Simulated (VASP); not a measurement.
# Cu (I4/mmm) in VASP: a series of runs

The runs below take Cu through single point, with LDA.

Program: VASP 6.6.1. These are calculated values, not measurements. Logs are shortened: lines on timing, memory, paths and dates and some standing lists are left out, and cuts for length are marked.

### 1 The cell of the first run

The typed cell holds 1 atom: a = 2.389 Å, b = 2.389 Å, c = 2.389 Å, α = 109.41°, β = 109.41°, γ = 109.58°.

This isn't the form of Cu at room conditions, which is fcc.

### 2 Single point, LDA (10.49 Å³/atom)

INCAR reads:

```
SYSTEM = Cu
PREC = Accurate ; ENCUT = 820
EDIFF = 1E-6 ; ISMEAR = 0
SIGMA = 0.15 ; LREAL = .False.
LASPH = .True. ; NELM = 120
ALGO = Normal ; ISIF = 2
LWAVE = .False. ; LCHARG = .False.
NBANDS = 16 ; GGA_COMPAT = .False.
```

KPOINTS reads:

```
regular mesh
0
Gamma
  24 24 24
  0 0 0
```

POSCAR reads:

```
Cu
1.0
   -1.3800783915      1.3800783915      1.3771802269
    1.3800783915     -1.3800783915      1.3771802269
    1.3800783915      1.3800783915     -1.3771802269
Cu
1
Direct
    0.0000000000      0.0000000000      0.0000000000
```

Potentials or basis: VASP PAW LDA potentials, release 64 (Cu_sv_GW).

Command:

```console
> cat potpaw_LDA.64/Cu_sv_GW/POTCAR > POTCAR
> mpirun -np 1 vasp_std > vasp.out
```

OUTCAR:

```text
SYSTEM = Cu
   PREC = Accurate
   ENCUT = 820
   EDIFF = 1E-6
   ISMEAR = 0
   LREAL = .False.
   LASPH = .True.
   NELM = 120
   ISIF = 2

 ion  position               nearest neighbor table
   1  0.000  0.000  0.000-

  LATTYP: Found a body centered tetragonal cell.
 ALAT       =     2.7601567830
 C/A-ratio  =     0.9979000000

  Lattice vectors:

 A1 = (  -1.3800783915,   1.3800783915,   1.3771802269)
 A2 = (   1.3800783915,  -1.3800783915,   1.3771802269)
 A3 = (   1.3800783915,   1.3800783915,  -1.3771802269)

Analysis of symmetry for initial positions (statically):
=====================================================================
 Subroutine PRICEL returns:
 Original cell was already a primitive cell.

 Routine SETGRP: Setting up the symmetry group for a
 body centered tetragonal supercell.

 Subroutine GETGRP returns: Found 16 space group operations
 (whereof 16 operations were pure point group operations)
 out of a pool of 16 trial point group operations.

The static configuration has the point symmetry D_4h.

Analysis of symmetry for dynamics (positions and initial velocities):
=====================================================================
 Subroutine PRICEL returns:
 Original cell was already a primitive cell.

 Routine SETGRP: Setting up the symmetry group for a
 body centered tetragonal supercell.

 Subroutine GETGRP returns: Found 16 space group operations
 (whereof 16 operations were pure point group operations)
 out of a pool of 16 trial point group operations.

The dynamic configuration has the point symmetry D_4h.

 Subroutine INISYM returns: Found 16 space group operations
 (whereof 16 operations are pure point group operations),
 and found     1 'primitive' translations

----------------------------------------------------------------------------------------

                                     Primitive cell

  volume of cell :      10.4920

  direct lattice vectors                    reciprocal lattice vectors
    -1.380078391  1.380078391  1.377180227     0.000000000  0.362298260  0.363060688
     1.380078391 -1.380078391  1.377180227     0.362298260  0.000000000  0.363060688
     1.380078391  1.380078391 -1.377180227     0.362298260  0.362298260  0.000000000

  length of vectors
     2.388693808  2.388693808  2.388693808     0.512906514  0.512906514  0.512367113

  position of ions in fractional coordinates (direct lattice)
     0.000000000  0.000000000  0.000000000

  ion indices of the primitive-cell ions
   primitive index   ion index
                 1           1

----------------------------------------------------------------------------------------

 KPOINTS: regular mesh

Automatic generation of k-mesh.
 Grid dimensions read from file:
 generate k-points for:   24   24   24

 Generating k-lattice:

  Cartesian coordinates                     Fractional coordinates (reciprocal lattice)
     0.000000000  0.015095761  0.015127529     0.041666667  0.000000000  0.000000000
     0.015095761  0.000000000  0.015127529     0.000000000  0.041666667  0.000000000
     0.015095761  0.015095761  0.000000000     0.000000000  0.000000000  0.041666667

  Length of vectors
     0.021371105  0.021371105  0.021348630

  Shift w.r.t. Gamma in fractional coordinates (k-lattice)
     0.000000000  0.000000000  0.000000000

 Subroutine IBZKPT returns following result:
 ===========================================

 Found   1063 irreducible k-points:

 Following reciprocal coordinates:
            Coordinates               Weight
  0.000000  0.000000  0.000000      1.000000
  0.041667  0.000000  0.000000      8.000000
  0.083333 -0.000000  0.000000      8.000000
  0.125000  0.000000 -0.000000      8.000000
  0.166667  0.000000  0.000000      8.000000
  0.208333 -0.000000  0.000000      8.000000
[... 16 lines left out ...]
  0.416667  0.041667  0.000000     16.000000
  0.458333  0.041667  0.000000     16.000000
 [... further k-points ...]
   k-points           NKPTS =   1063   k-points in BZ     NKDIM =   1063   number of bands    NBANDS=     16
   number of dos      NEDOS =    301   number of ions     NIONS =      1
   total plane-waves  NPLWV =  13824
   dimension x,y,z NGX =    24 NGY =   24 NGZ =   24
   dimension x,y,z NGXF=    48 NGYF=   48 NGZF=   48
   ions per type =               1
   NGX,Y,Z   is equivalent  to a cutoff of  16.70, 16.70, 16.70 a.u.
   NGXF,Y,Z  is equivalent  to a cutoff of  33.41, 33.41, 33.41 a.u.
 SYSTEM =  Cu
   PREC   = accura    normal or accurate (medium, high low for compatibility)
   ISTART =      0    job   : 0-new  1-cont  2-samecut
   ICHARG =      2    charge: 1-file 2-atom 10-const
   ISPIN  =      1    spin polarized calculation?
   LNONCOLLINEAR =      F non collinear calculations
   LSORBIT =      F    spin-orbit coupling
   LASPH  =      T    aspherical Exc in radial PAW
   ENCUT  =  820.0 eV  60.27 Ry    7.76 a.u.   5.58  5.58  5.58*2*pi/ulx,y,z
   NELM   =    120;   NELMIN=  2; NELMDL= -5     # of ELM steps
   EDIFF  = 0.1E-05   stopping-criterion for ELM
   LREAL  =      F    real-space projection
   EDIFFG = 0.1E-04   stopping-criterion for IOM
   NSW    =      0    number of steps for IOM
   IBRION =     -1    ionic relax: 0-MD 1-quasi-New 2-CG
   NFREE  =      0    steps in history (QN), initial steepest desc. (CG)
   ISIF   =      2    stress and relaxation
   ISYM   =      2    0-nonsym 1-usesym 2-fastsym
   POTIM  = 0.5000    time-step for ionic-motion
   TEBEG  =    0.0;   TEEND  =   0.0 temperature during run
   PSTRESS=    0.0 pullay stress
   NELECT =      19.0000    total number of electrons
   NUPDOWN=      -1.0000    fix difference up-down
   EMIN   =  10.00;   EMAX   =-10.00  energy-range for DOS
   EFERMI =   0.00;   METHOD = LEGACY
   ISMEAR =     0;   SIGMA  =   0.15  broadening in eV -4-tet -1-fermi 0-gaus
   EFERMI_NEDOS =   21; number of points for ismear=-14 and -15
   IALGO  =     38    algorithm
   IMIX   =      4    mixing-type and parameters
     AMIX     =   0.40;   BMIX     =  1.00
     AMIX_MAG =   1.60;   BMIX_MAG =  1.00
  volume/ion in A,a.u.               =      10.49        70.80
  Fermi-wavevector in a.u.,A,eV,Ry     =   1.995446  3.770846 54.175732  3.981804
  Thomas-Fermi vector in A             =   3.012131
   LORBIT       =      0    0 simple, 1 ext, 2 COOP (PROOUT), +10 PAW based schemes
   GGA     = CA    functional components
   LHFCALC =     F    Hartree Fock is set to
   AEXX    =    0.0000 exact exchange contribution
   IVDW    =     0    specifies the selected vdW correction
   LEPSILON=     F    determine dielectric tensor
   LRPA    =     F    only Hartree local field effects (RPA)
 non-spin polarized calculation
 Gauss-broadening in eV      SIGMA  =   0.15
  energy-cutoff  :      820.00
  volume of cell :       10.49
 maximum number of plane-waves:       586
   NGX = 11   NGY = 11   NGZ = 11

 number of electron      18.9999990 magnetization

 Free energy of the ion-electron system (eV)
  ---------------------------------------------------
  ext. energy  EPLUGINS =         0.00000000
  ---------------------------------------------------
  free energy    TOTEN  =        -4.80832442 eV

  energy without entropy =       -4.80440785  energy(sigma->0) =       -4.80636613

 E-fermi :   8.7739     XC(G=0): -14.6124

 val. band max:        8.7644560081   @ k =  -0.2083   0.4583   0.0833
 cond. band min:       8.7752465364   @ k =   0.5000   0.5000   0.0833
 fundamental gap:      0.0107905283
 Fermi energy:         8.7738779788

 k-point     1 :       0.0000    0.0000    0.0000
  band No.  band energies     occupation
      1    -103.0700      2.00000
      2     -60.9294      2.00000
      3     -60.9292      2.00000
      4     -60.9292      2.00000
      5      -1.5972      2.00000
      6       5.2007      2.00000
[... 8 lines left out ...]
     15      39.5788      0.00000
     16      39.8336      0.00000

 k-point     2 :       0.0417    0.0000    0.0000
  band No.  band energies     occupation
      1    -103.0696      2.00000
      2     -60.9327      2.00000
      3     -60.9304      2.00000
      4     -60.9293      2.00000
      5      -1.5239      2.00000
      6       5.1895      2.00000
[... 8 lines left out ...]
     15      38.5131      0.00000
     16      38.5421      0.00000

 k-point     3 :       0.0833   -0.0000    0.0000
  band No.  band energies     occupation
      1    -103.0684      2.00000
      2     -60.9421      2.00000
      3     -60.9340      2.00000
      4     -60.9295      2.00000
      5      -1.3059      2.00000
      6       5.1444      2.00000
[... 8 lines left out ...]
     15      37.5212      0.00000
     16      37.9518      0.00000

 k-point     4 :       0.1250    0.0000   -0.0000
  band No.  band energies     occupation
      1    -103.0661      2.00000
      2     -60.9564      2.00000
      3     -60.9392      2.00000
      4     -60.9293      2.00000
      5      -0.9480      2.00000
      6       5.0726      2.00000
[... 8 lines left out ...]
     15      36.7908      0.00000
     16      37.9916      0.00000
[... 324 lines left out ...]
 k-point    22 :       0.3750    0.0417    0.0000
  band No.  band energies     occupation
      1    -103.0443      2.00000
      2     -61.0909      2.00000
      3     -60.9876      2.00000
      4     -60.9298      2.00000
      5       2.7558      2.00000
      6       4.4265      2.00000
[... 8 lines left out ...]
     15      35.5565      0.00000
     16      43.2038      0.00000

 k-point    23 :       0.4167    0.0417    0.0000
  band No.  band energies     occupation
      1    -103.0424      2.00000
      2     -61.1022      2.00000
      3     -60.9919      2.00000
      4     -60.9297      2.00000
      5       2.9061      2.00000
      6       4.3727      2.00000
[... 8 lines left out ...]
     15      35.5206      0.00000
     16      43.8396      0.00000

 k-point    24 :       0.4583    0.0417    0.0000
  band No.  band energies     occupation
      1    -103.0414      2.00000
      2     -61.1080      2.00000
      3     -60.9941      2.00000
      4     -60.9296      2.00000
      5       2.9594      2.00000
      6       4.3451      2.00000
[... 8 lines left out ...]
     15      35.5075      0.00000
     16      44.1354      0.00000

 [... further k-points ...]

------------------------ aborting loop because EDIFF is reached ----------------------------------------

  FORCE on cell =-STRESS in cart. coord.  units (eV):
  Direction    XX          YY          ZZ          XY          YZ          ZX
  --------------------------------------------------------------------------------------
  -------------------------------------------------------------------------------------
  Total        0.4954087      0.4954087      0.4947799      0.0000000      0.0000000      0.0000000
  in kB       75.6512131     75.6512131     75.5552012      0.0000000      0.0000000      0.0000000
  external PRESSURE =      75.6192091 kB  Pullay stress =       0.0000000 kB

 VOLUME and BASIS-vectors are now :
 -----------------------------------------------------------------------------
  energy-cutoff  :      820.00
  volume of cell :       10.49
      direct lattice vectors                 reciprocal lattice vectors
    -1.380078391  1.380078391  1.377180227     0.000000000  0.362298260  0.363060688
     1.380078391 -1.380078391  1.377180227     0.362298260  0.000000000  0.363060688
     1.380078391  1.380078391 -1.377180227     0.362298260  0.362298260  0.000000000

 POSITION                                       TOTAL-FORCE (eV/Angst)
 -----------------------------------------------------------------------------------
      0.00000      0.00000      0.00000         0.000000     -0.000000      0.000000
 -----------------------------------------------------------------------------------
    total drift:                                0.000000      0.000000      0.000000

  FREE ENERGIE OF THE ION-ELECTRON SYSTEM (eV)
  ---------------------------------------------------
  free  energy   TOTEN  =        -4.8083244171 eV

  energy  without entropy=       -4.8044078516  energy(sigma->0) =       -4.80636613
```

Wall time 3.8 min (1 thread of AMD EPYC 7R13 (Zen 3), shared host); peak memory 0.48 GiB.

Results:

| Quantity | Value |
| --- | --- |
| Free energy | -4.8083 eV |
| Pressure | 7.6 GPa |
| Band gap on the k mesh | zero (an odd number of electrons rules out a gap without spin polarisation) |

Caveat: the cell stands under pressure.

### 3 Single point, LDA (11.80 Å³/atom)

This run uses another cell than the first one, of 11.80 Å³/atom.

INCAR reads:

```
SYSTEM = Cu
  PREC = Accurate
  ENCUT = 520
  EDIFF = 1E-6
  ISMEAR = 0
  SIGMA = 0.15
  LREAL = .False.
  LASPH = .True.
  NELM = 80
  ALGO = Fast
  ISIF = 2
  LWAVE = .False.
  LCHARG = .False.
  NBANDS = 12
```

KPOINTS reads:

```
Automatic mesh
0
Gamma
  24 24 24
  0 0 0
```

POSCAR reads:

```
Cu
1.0
   -1.4209811096      1.4209811096      1.4614790712
    1.4209811096     -1.4209811096      1.4614790712
    1.4209811096      1.4209811096     -1.4614790712
Cu
1
Direct
    0.0000000000      0.0000000000      0.0000000000
```

Potentials or basis: VASP PAW LDA potentials, release 64 (Cu).

Command:

```console
> cat potpaw_LDA.64/Cu/POTCAR > POTCAR
> mpirun -np 1 vasp_std > vasp.out
```

It took 48 s on 1 thread of Intel Xeon 6975P-C (Granite Rapids), shared host; peak memory 0.24 GiB.

The run converged. Its results:

| Item | Value |
| --- | --- |
| Free energy | -4.6392 eV |
| Pressure | -11.0 GPa |
| Band gap on the k mesh | zero (an odd number of electrons rules out a gap without spin polarisation) |

Stress tensor (GPa, compression positive):
```
-11.13   0.00   0.00
  0.00 -11.13   0.00
  0.00   0.00 -10.60
```

Levels at points of the mesh, in eV from the Fermi level:
```
           k point  band 2  band 3  band 4  band 5  band 6  band 7  band 8  band 9  band 10  band 11
(0.00, 0.00, 0.00)   -3.18   -3.18   -3.08   -2.17   -2.06   24.76   25.30   25.30    27.78    28.53
(0.50, 0.00, 0.00)   -3.81   -2.22   -2.01   -1.40   -0.63    4.23   17.68   17.77    21.63    24.50
(0.50, 0.50, 0.00)   -3.95   -2.09   -1.98   -1.38   -0.42    4.53   16.88   17.04    20.97    23.86
(0.50, 0.50, 0.50)   -4.64   -1.58   -1.55   -1.55    7.46    8.50    8.50   13.33    14.00    15.88
```

Caveat: the cell stands under tension.

### 4 Single point, LDA (11.80 Å³/atom)

This run uses another cell than the first one, of 11.80 Å³/atom.

INCAR reads:

```
SYSTEM = Cu
PREC = Accurate ; ENCUT = 520
EDIFF = 1E-6 ; ISMEAR = 0
SIGMA = 0.15 ; LREAL = .False.
LASPH = .True. ; NELM = 100
ALGO = Fast ; ISIF = 2
LWAVE = .False. ; LCHARG = .False.
NBANDS = 12
```

KPOINTS reads:

```
regular mesh
0
Gamma
  24 24 24
  0 0 0
```

POSCAR reads:

```
Cu
1.0
   -1.4498389376      1.4498389376      1.4038790433
    1.4498389376     -1.4498389376      1.4038790433
    1.4498389376      1.4498389376     -1.4038790433
Cu
1
Direct
    0.0000000000      0.0000000000      0.0000000000
```

Command:

```console
> cat potpaw_LDA.64/Cu/POTCAR > POTCAR
> mpirun -np 1 vasp_std > vasp.out
```

Wall time 48 s (1 thread of Intel Xeon 6975P-C (Granite Rapids), shared host); peak memory 0.24 GiB.

It converged, with:

```yaml
Free_energy: -4.6391 eV
Pressure: -10.9 GPa
Band_gap_on_the_k_mesh: zero (an odd number of electrons rules out a gap without spin polarisation)
```

Stress tensor (GPa, compression positive):
```
-10.84   0.00   0.00
  0.00 -10.84   0.00
  0.00   0.00 -11.15
```

Levels at points of the mesh, in eV from the Fermi level:
```
           k point  band 3  band 4  band 5  band 6  band 7  band 8  band 9  band 10
(0.00, 0.00, 0.00)   -3.10   -3.10   -2.19   -2.05   24.84   24.84   25.65    28.06
(0.50, 0.00, 0.00)   -2.14   -1.97   -1.39   -0.48    4.44   17.11   17.24    21.16
(0.50, 0.50, 0.00)   -2.26   -2.04   -1.40   -0.72    4.09   18.04   18.10    21.93
(0.50, 0.50, 0.50)   -1.57   -1.57   -1.54    7.75    7.75    8.96   13.40    13.85
```

Caveat: the cell stands under tension.

### 5 Summary

```tsv
potentials or basis	cell	cutoff (eV)	gap on the mesh (eV)	pressure (GPa)
VASP PAW LDA potentials, release 64 (Cu_sv_GW)	a = 2.389 Å, angles 109.4, 109.4, 109.6°, 1 atom	820	none	7.6
VASP PAW LDA potentials, release 64 (Cu)	a = 2.485 Å, angles 110.2, 110.2, 107.9°, 1 atom	520	none	-11.0
VASP PAW LDA potentials, release 64 (Cu)	a = 2.485 Å, angles 108.6, 108.6, 111.2°, 1 atom	520	none	-10.9
```

Alike in all rows: task single point; level LDA; no spin polarisation; k mesh 24 × 24 × 24; smearing gaussian 0.15 eV.

Caveats: the cell stands under tension (at least some runs); the cell stands under pressure (at least some runs).

Absolute energies hang on the potentials; compare differences alone.
